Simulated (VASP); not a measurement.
**NiO2: single point with PBEsol**

NiO2:

```xyz
3
Lattice="2.9395 0.0000 0.0000 -1.4698 2.5457 0.0000 0.0000 0.0000 4.3779" Properties=species:S:1:pos:R:3 pbc="T T T"
Ni    0.0000    0.0000    2.1890
O     1.4698    0.8486    3.0261
O     0.0000    1.6971    1.3519
```

This cell differs from its parent crystal: ratio of the length along z to the lengths across it x 0.85, volume and fractional coordinates fixed.

| Quantity | Value |
| --- | --- |
| Program | VASP 6.6.1 |
| Task | single point |
| Functional | PBEsol |
| Potentials or basis | VASP PAW PBE potentials, release 64 (Ni_sv_GW, O) |
| Cutoff | 700 eV |
| k mesh | 12 × 12 × 6 |
| Occupations | gaussian, width 0.05 eV |
| Spin | no spin polarisation |
| Dipole correction | no |
| Further INCAR settings | ALGO = Normal; EDIFF = 1e-06; NBANDS = 22 |

* Pressure: -9.8 GPa
* Largest force: 0.439 eV/Å
* Band gap on the k mesh: 0.62 eV (least direct gap 0.99 eV)

Forces in eV/Å, atoms in the order of the input:
```
Ni   0.000  0.000  0.000
O    0.000  0.000  0.439
O    0.000  0.000 -0.439
```

Stress tensor (GPa, compression positive):
```
-16.13   0.00   0.00
  0.00 -16.13   0.00
  0.00   0.00   2.96
```

Levels at points of the mesh, in eV from the valence-band top:
| k point | band 13 | band 14 | band 15 | band 16 | band 17 | band 18 |
| --- | --- | --- | --- | --- | --- | --- |
| (0.00, 0.00, 0.00) | -1.41 | -0.80 | -0.22 | 1.98 | 1.98 | 6.88 |
| (0.50, 0.00, 0.00) | -1.87 | -1.75 | -1.05 | 1.10 | 2.01 | 11.88 |
| (0.00, 0.00, 0.50) | -1.45 | -1.45 | -0.03 | 2.03 | 2.03 | 9.00 |
| (0.50, 0.00, 0.50) | -1.73 | -1.24 | -1.11 | 1.08 | 1.92 | 10.82 |

Wall time 2.6 min on 1 thread of Intel(R) Xeon(R) Platinum 8259CL CPU @ 2.50GHz (Skylake/Cascade Lake), on a shared host, peak memory 0.28 GiB.

Caveat: the stress differs along the axes, from -16 to 3 GPa; the PAW data sets were made with another functional, which shifts forces and pressure a little; the run has no spin polarisation. Spin polarisation is off, so any magnetic state and its effect on volume and gap are missing.
